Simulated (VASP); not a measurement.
# Ti8Al23 (a cell with a defect) in VASP: single point with PBE

Aim: the single point of Ti8Al23 (a cell with a defect) with PBE.

All numbers are computed with VASP 6.6.1; they aren't measurements. Logs are shortened: lines on timing, memory, paths and dates and some standing lists are left out, and cuts for length are marked.

## (1) The cell of the first run

The cell holds a defect, 31 atoms: a = 7.690 Å, b = 7.690 Å, c = 8.624 Å, α = 90.00°, β = 90.00°, γ = 90.00°.

## (2) Single point, PBE

INCAR reads:

```
SYSTEM = Ti8Al23
PREC     = Accurate       ! precision mode
ENCUT    = 520            ! plane-wave cutoff, eV
EDIFF    = 1E-7           ! SCF threshold, eV
ISMEAR   = 1              ! smearing method
SIGMA    = 0.1            ! smearing width, eV
LREAL    = Auto         
LASPH    = .True.         ! aspherical terms in the spheres
NELM     = 80             ! most SCF steps
ALGO     = Normal         ! electronic algorithm
ISIF     = 2              ! what is computed and relaxed
LWAVE    = .False.        ! write WAVECAR
LCHARG   = .True.         ! write CHGCAR
GGA      = PE             ! functional
LELF     = .True.         ! ELF
LVHAR    = .True.       
NBANDS   = 104            ! bands
```

KPOINTS reads:

```
regular mesh
0
Gamma
  3 3 3
  0 0 0
```

POSCAR reads:

```
Ti8Al23
1.0
    7.6895028900      0.0000000000      0.0000000000
    0.0000000000      7.6895028900      0.0000000000
    0.0000000000      0.0000000000      8.6237151300
Ti Al
8 23
Direct
    0.0002043500      0.0007330500     -0.0001324500
    0.2497360900      0.2498651400      0.4990240300
    0.0003111400      0.4984838700     -0.0002348800
    0.2514093800      0.7497472300      0.5009065900
    0.5001644800     -0.0011244000      0.0015017000
    0.7511740300      0.2498031700      0.4991698100
    0.5002509100      0.5005269900      0.0013642600
    0.7493489100      0.7498123700      0.5009646600
    0.0004287300     -0.0015152700      0.4999840700
    0.2512035500      0.2496691600      0.0059858700
    0.0005499600      0.2497784300      0.2520700200
    0.2505198800     -0.0000008300      0.7503492000
    0.0003627300      0.2497571000      0.7531392800
    0.2509032200      0.0001881500      0.2503358900
    0.0004046700      0.5011354800      0.5000573200
    0.2488667400      0.7497382200      0.0007390300
    0.0004071200      0.7496885200      0.2504420200
    0.2506169200      0.4994984800      0.7503008200
    0.0002575600      0.7497200300      0.7504269800
    0.2508161500      0.4995001900      0.2502516000
    0.5004390300      0.0007080000      0.4947787100
    0.7492252000      0.2496525000      0.0062398900
    0.7499826800      0.0002075100      0.7503382700
    0.5002453200      0.2497075500      0.7502923000
    0.7501488900      0.0001061400      0.2504333000
    0.5005298700      0.4989464800      0.4948688800
    0.7515973100      0.7496067900      0.0005414700
    0.5004737000      0.7496992000      0.2485356100
    0.7499078600      0.4994650000      0.7503861300
    0.5002952600      0.7498380100      0.7476701700
    0.7500559700      0.4993698400      0.2501755400
```

Potentials or basis: VASP PAW PBE potentials, release 64 (Ti_sv, Al).

Started as:

```sh
cat potpaw_PBE.64/Ti_sv/POTCAR potpaw_PBE.64/Al/POTCAR > POTCAR
mpirun -np 1 vasp_std > vasp.out
```

OUTCAR:

```text
SYSTEM = Ti8Al23
   PREC = Accurate
   ENCUT = 520
   EDIFF = 1E-7
   ISMEAR = 1
   LREAL = Auto
   LASPH = .True.
   NELM = 80
   ISIF = 2
   GGA = PE

 ion  position               nearest neighbor table
   1  0.000  0.001  1.000-  16 2.72  27 2.72  22 2.72  10 2.72  13 2.86  23 2.89  12 2.89  19 2.89
                            25 2.89  14 2.90  17 2.90  11 2.90
   2  0.250  0.250  0.499-  21 2.72  26 2.72  15 2.72   9 2.72  11 2.86  14 2.88  20 2.88  18 2.89
                            12 2.90  24 2.90  13 2.91
   3  0.000  0.498  1.000-  10 2.72  16 2.72  27 2.72  22 2.72  13 2.86  29 2.89  18 2.89  19 2.89
                            31 2.89  20 2.89  11 2.90  17 2.90
   4  0.251  0.750  0.501-  15 2.72   9 2.72  26 2.72  21 2.72  30 2.86  18 2.89  12 2.89  19 2.89
                            20 2.89  14 2.89  17 2.90  28 2.90
   5  0.500  0.999  0.002-  10 2.72  22 2.72  16 2.72  27 2.72  28 2.87  14 2.88  25 2.88  12 2.89
                            23 2.90  24 2.90  30 2.91
   6  0.751  0.250  0.499-  26 2.72  21 2.72  15 2.72   9 2.72  11 2.87  25 2.88  31 2.88  23 2.89
                            29 2.89  24 2.90  13 2.91
   7  0.500  0.501  0.001-  22 2.72  10 2.72  27 2.72  16 2.72  28 2.87  20 2.88  31 2.88  29 2.89
                            18 2.89  24 2.90  30 2.91
   8  0.749  0.750  0.501-  15 2.72   9 2.72  26 2.72  21 2.72  30 2.86  23 2.89  29 2.89  19 2.89
                            25 2.89  31 2.90  17 2.90  28 2.90
   9  0.000  0.998  0.500-   4 2.72   8 2.72   6 2.72   2 2.72  17 2.88  11 2.88  19 2.89  25 2.89
[... 31 lines left out ...]
  25  0.750  0.000  0.250-  11 2.72  28 2.72  17 2.72  22 2.85  21 2.85   6 2.88   5 2.88   9 2.89
                            27 2.89   1 2.89   8 2.89
  26  0.501  0.499  0.495-   8 2.72   6 2.72   2 2.72   4 2.72  31 2.85  20 2.85  28 2.87  30 2.91
                            24 2.92  29 2.92  18 2.92
  27  0.752  0.750  0.001-   1 2.72   3 2.72   7 2.72   5 2.72  28 2.88  17 2.88  19 2.88  31 2.89
                            29 2.89  25 2.89  23 2.89  30 2.91
  28  0.500  0.750  0.249-  20 2.72  31 2.72  14 2.72  25 2.72   5 2.87   7 2.87  26 2.87  21 2.87
                            27 2.88  16 2.88   8 2.90   4 2.90
  29  0.750  0.499  0.750-  24 2.72  30 2.72  13 2.72  19 2.72   8 2.89   3 2.89  27 2.89   7 2.89
                            15 2.89   6 2.89  26 2.92  22 2.93
  30  0.500  0.750  0.748-  12 2.72  29 2.72  18 2.72  23 2.72   4 2.86   8 2.86   5 2.91   7 2.91
                            26 2.91  21 2.91  27 2.91  16 2.92
  31  0.750  0.499  0.250-  28 2.72  11 2.72  17 2.72  22 2.85  26 2.85   6 2.88   7 2.88  27 2.89
                            15 2.89   3 2.89   8 2.90

  LATTYP: Found a simple tetragonal cell.
 ALAT       =     7.6895028900
 C/A-ratio  =     1.1214918901

  Lattice vectors:

 A1 = (   7.6895028900,   0.0000000000,   0.0000000000)
 A2 = (   0.0000000000,   7.6895028900,   0.0000000000)
 A3 = (   0.0000000000,   0.0000000000,   8.6237151300)

Analysis of symmetry for initial positions (statically):
=====================================================================
 Subroutine PRICEL returns:
 Original cell was already a primitive cell.

 Routine SETGRP: Setting up the symmetry group for a
 simple tetragonal supercell.

 Subroutine GETGRP returns: Found  1 space group operations
 (whereof  1 operations were pure point group operations)
 out of a pool of 16 trial point group operations.

The static configuration has the point symmetry C_1 .

Analysis of symmetry for dynamics (positions and initial velocities):
=====================================================================
 Subroutine PRICEL returns:
 Original cell was already a primitive cell.

 Routine SETGRP: Setting up the symmetry group for a
 simple tetragonal supercell.

 Subroutine GETGRP returns: Found  1 space group operations
 (whereof  1 operations were pure point group operations)
 out of a pool of 16 trial point group operations.

The dynamic configuration has the point symmetry C_1 .

 Subroutine INISYM returns: Found  1 space group operations
 (whereof  1 operations are pure point group operations),
 and found     1 'primitive' translations

----------------------------------------------------------------------------------------

                                     Primitive cell

  volume of cell :     509.9069

  direct lattice vectors                    reciprocal lattice vectors
     7.689502890  0.000000000  0.000000000     0.130047418  0.000000000  0.000000000
     0.000000000  7.689502890  0.000000000     0.000000000  0.130047418  0.000000000
[... 85 lines left out ...]
     0.000000000  0.000000000  0.038653101     0.000000000  0.000000000  0.333333333

  Length of vectors
     0.043349139  0.043349139  0.038653101

  Shift w.r.t. Gamma in fractional coordinates (k-lattice)
     0.000000000  0.000000000  0.000000000

 Subroutine IBZKPT returns following result:
 ===========================================

 Found     14 irreducible k-points:

 Following reciprocal coordinates:
            Coordinates               Weight
  0.000000  0.000000  0.000000      1.000000
  0.333333  0.000000  0.000000      2.000000
  0.000000  0.333333  0.000000      2.000000
  0.333333  0.333333  0.000000      2.000000
 -0.333333  0.333333  0.000000      2.000000
  0.000000  0.000000  0.333333      2.000000
  0.333333  0.000000  0.333333      2.000000
  0.000000  0.333333  0.333333      2.000000
 -0.333333  0.000000  0.333333      2.000000
  0.000000 -0.333333  0.333333      2.000000
  0.333333  0.333333  0.333333      2.000000
 -0.333333  0.333333  0.333333      2.000000
 -0.333333 -0.333333  0.333333      2.000000
  0.333333 -0.333333  0.333333      2.000000
   k-points           NKPTS =     14   k-points in BZ     NKDIM =     14   number of bands    NBANDS=    104
   number of dos      NEDOS =    301   number of ions     NIONS =     31
   total plane-waves  NPLWV = 230400
   dimension x,y,z NGX =    60 NGY =   60 NGZ =   64
   dimension x,y,z NGXF=   120 NGYF=  120 NGZF=  128
   ions per type =               8  23
   NGX,Y,Z   is equivalent  to a cutoff of  12.97, 12.97, 12.34 a.u.
   NGXF,Y,Z  is equivalent  to a cutoff of  25.94, 25.94, 24.68 a.u.
 SYSTEM =  Ti8Al23
   PREC   = accura    normal or accurate (medium, high low for compatibility)
   ISTART =      0    job   : 0-new  1-cont  2-samecut
   ICHARG =      2    charge: 1-file 2-atom 10-const
   ISPIN  =      1    spin polarized calculation?
   LNONCOLLINEAR =      F non collinear calculations
   LSORBIT =      F    spin-orbit coupling
   LASPH  =      T    aspherical Exc in radial PAW
   ENCUT  =  520.0 eV  38.22 Ry    6.18 a.u.  14.30 14.30 16.03*2*pi/ulx,y,z
   NELM   =     80;   NELMIN=  2; NELMDL= -5     # of ELM steps
   EDIFF  = 0.1E-06   stopping-criterion for ELM
   LREAL  =      T    real-space projection
   EDIFFG = 0.1E-05   stopping-criterion for IOM
   NSW    =      0    number of steps for IOM
   IBRION =     -1    ionic relax: 0-MD 1-quasi-New 2-CG
   NFREE  =      0    steps in history (QN), initial steepest desc. (CG)
   ISIF   =      2    stress and relaxation
   ISYM   =      2    0-nonsym 1-usesym 2-fastsym
   POTIM  = 0.5000    time-step for ionic-motion
   TEBEG  =    0.0;   TEEND  =   0.0 temperature during run
   PSTRESS=    0.0 pullay stress
   NELECT =     165.0000    total number of electrons
   NUPDOWN=      -1.0000    fix difference up-down
   EMIN   =  10.00;   EMAX   =-10.00  energy-range for DOS
   EFERMI =   0.00;   METHOD = LEGACY
   ISMEAR =     1;   SIGMA  =   0.10  broadening in eV -4-tet -1-fermi 0-gaus
   EFERMI_NEDOS =   21; number of points for ismear=-14 and -15
   IALGO  =     38    algorithm
   IMIX   =      4    mixing-type and parameters
     AMIX     =   0.40;   BMIX     =  1.00
     AMIX_MAG =   1.60;   BMIX_MAG =  1.00
  volume/ion in A,a.u.               =      16.45       111.00
  Fermi-wavevector in a.u.,A,eV,Ry     =   1.123930  2.123919 17.187126  1.263218
  Thomas-Fermi vector in A             =   2.260599
   LORBIT       =      0    0 simple, 1 ext, 2 COOP (PROOUT), +10 PAW based schemes
   GGA     = PE    functional components
   LHFCALC =     F    Hartree Fock is set to
   AEXX    =    0.0000 exact exchange contribution
   IVDW    =     0    specifies the selected vdW correction
   LEPSILON=     F    determine dielectric tensor
   LRPA    =     F    only Hartree local field effects (RPA)
 non-spin polarized calculation
 Methfessel and Paxton  Order N= 1 SIGMA  =   0.10
  energy-cutoff  :      520.00
  volume of cell :      509.91
 maximum number of plane-waves:     13746
 NGX is ok and might be reduce to    60

 number of electron     165.0000044 magnetization

 Free energy of the ion-electron system (eV)
  ---------------------------------------------------
  ext. energy  EPLUGINS =         0.00000000
  ---------------------------------------------------
  free energy    TOTEN  =      -159.04557388 eV

  energy without entropy =     -159.05862155  energy(sigma->0) =     -159.04992310

 E-fermi :   7.8534     XC(G=0): -10.5769

 val. band max:        7.8251613121   @ k =   0.3333   0.3333   0.0000
 cond. band min:       7.8716332566   @ k =   0.3333  -0.3333   0.3333
 fundamental gap:      0.0464719446
 Fermi energy:         7.8534250170

 k-point     1 :       0.0000    0.0000    0.0000
  band No.  band energies     occupation
      1     -48.8095      2.00000
      2     -48.8084      2.00000
      3     -48.8081      2.00000
      4     -48.8073      2.00000
      5     -48.7055      2.00000
      6     -48.7054      2.00000
[... 1347 lines left out ...]
     93       9.3757     -0.00000
     94       9.3816     -0.00000
 [bands above 94 left out]

------------------------ aborting loop because EDIFF is reached ----------------------------------------

  FORCE on cell =-STRESS in cart. coord.  units (eV):
  Direction    XX          YY          ZZ          XY          YZ          ZX
  --------------------------------------------------------------------------------------
  -------------------------------------------------------------------------------------
  Total       -0.8000559     -0.7838920     -3.4770042     -0.0004540      0.0036661      0.0213697
  in kB       -2.5138535     -2.4630650    -10.9250860     -0.0014264      0.0115193      0.0671458
  external PRESSURE =      -5.3006682 kB  Pullay stress =       0.0000000 kB

 VOLUME and BASIS-vectors are now :
 -----------------------------------------------------------------------------
  energy-cutoff  :      520.00
  volume of cell :      509.91
      direct lattice vectors                 reciprocal lattice vectors
     7.689502890  0.000000000  0.000000000     0.130047418  0.000000000  0.000000000
     0.000000000  7.689502890  0.000000000     0.000000000  0.130047418  0.000000000
     0.000000000  0.000000000  8.623715130     0.000000000  0.000000000  0.115959303

 POSITION                                       TOTAL-FORCE (eV/Angst)
 -----------------------------------------------------------------------------------
      0.00157      0.00564      8.62257         0.010089      0.033782      0.014928
      1.92035      1.92134      4.30344        -0.039477     -0.005897      0.039515
      0.00239      3.83309      8.62169        -0.003224     -0.020228      0.026019
      1.93321      5.76518      4.31968         0.032664      0.005431     -0.020813
      3.84602      7.68086      0.01295         0.010306     -0.027691     -0.034751
      5.77615      1.92086      4.30470         0.034300      0.002438      0.035789
[... 23 lines left out ...]
      3.84702      5.76588      6.44769        -0.001605      0.000212      0.045490
      5.76756      3.83991      2.15744        -0.075731     -0.076405      0.009694
 -----------------------------------------------------------------------------------
    total drift:                                0.008040     -0.006973     -0.019046

  FREE ENERGIE OF THE ION-ELECTRON SYSTEM (eV)
  ---------------------------------------------------
  free  energy   TOTEN  =      -159.0455738794 eV

  energy  without entropy=     -159.0586215546  energy(sigma->0) =     -159.04992310
```

Run time: 18 min. Hardware: 1 thread of Intel Xeon 6975P-C (Granite Rapids), shared host; peak memory 0.77 GiB.

What came out:

- Free energy: -159.0456 eV
- Pressure: -0.5 GPa
- Largest force: 0.109 eV/Å
- Band gap on the k mesh: zero (an odd number of electrons rules out a gap without spin polarisation)

Forces on the atoms (eV/Å):
```
Ti   0.010  0.034  0.015
Ti  -0.039 -0.006  0.040
Ti  -0.003 -0.020  0.026
Ti   0.033  0.005 -0.021
Ti   0.010 -0.028 -0.035
Ti   0.034  0.002  0.036
Ti   0.000  0.036 -0.021
Ti  -0.033 -0.006 -0.024
Al   0.001  0.053  0.019
Al   0.040  0.000  0.044
Al  -0.006  0.002 -0.012
Al   0.021  0.019 -0.002
Al  -0.003  0.000 -0.049
Al   0.071  0.068  0.000
Al  -0.002 -0.054  0.016
Al   0.053 -0.002 -0.019
Al  -0.002  0.003 -0.007
Al   0.020 -0.021  0.000
Al   0.000  0.002 -0.006
Al   0.076 -0.078  0.004
Al  -0.002  0.035 -0.046
Al  -0.036  0.000  0.040
Al  -0.014  0.012  0.001
Al   0.000  0.002  0.002
Al  -0.079  0.071 -0.006
Al  -0.006 -0.037 -0.050
Al  -0.050  0.005 -0.014
Al  -0.002  0.004  0.017
Al  -0.012 -0.024 -0.003
Al  -0.002  0.000  0.045
Al  -0.076 -0.076  0.010
```

Stress tensor (GPa, compression positive):
```
-0.25  0.00  0.01
 0.00 -0.25  0.00
 0.01  0.00 -1.09
```

Levels at points of the mesh, in eV from the Fermi level:
```csv
k point,band 81,band 82,band 83,band 84,band 85,band 86
"(0.00, 0.00, 0.00)",-0.32,0.09,0.18,0.29,0.45,0.45
```

The gap in the log of VASP goes by the Fermi energy; the results here count the filled bands.